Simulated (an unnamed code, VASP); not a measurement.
# One calculation of Cu, two programs

```
Cu
1.0
    -0.08311    1.78164    1.78164
     1.78164   -0.08311    1.78164
     1.69853    1.69853    0.00000
Cu
1
Cartesian
  0.0000 0.0000 0.0000
```

Change from the starting cell: engineering shear strain xy -0.0933, strain +e along x and -e along y +0.0000.

Alike in both runs: task single point; functional PBEsol; k mesh 22 × 22 × 22; occupations gaussian, width 0.15 eV; no spin polarisation.

|  | VASP | unnamed code |
| --- | --- | --- |
| version | VASP 6.6.1 | unnamed code |
| potentials or method | VASP PAW PBE potentials, release 64 (Cu) | scalar-relativistic, plane waves, PAW |
| plane-wave cutoff (eV) | 520 | 520 |
| valence electrons in the cell | 11 | 19 |

```tsv
	VASP	unnamed code	unnamed code less VASP
gap on the k mesh at the Fermi level (eV)	none	none	-
pressure (GPa)	2.5	1.6	-0.89
traceless stress, the component that is largest in VASP (GPa)	8.86	8.87	+0.012
```

VASP's potentials were made for PBE, not for PBEsol, and the unnamed code warns of the same on its side. A gap of «none» marks a metal or a gap that the smearing closes. VASP's potentials hold 11 valence electrons a cell and the unnamed code's 19, so a difference there can come from the potentials and not from the codes.

Cost of the runs:

|  | VASP | unnamed code |
| --- | --- | --- |
| wall time | not given | 34 s |
| run on | 1 core | 1 thread |
| processor | AMD EPYC 9R45 (Zen 5) | Arm Neoverse N1 |
| launch command | `mpirun -np 1 vasp_std > vasp.out` | `dft run input.yaml --threads 1 --pin off --max-ram 2048MiB --backend cpu --events-out ev --progress --plain --runs-dir out` |

Each run was timed once on a shared host, so it is rough. A run may also have computed things that aren't shown. The unnamed code was a development build.
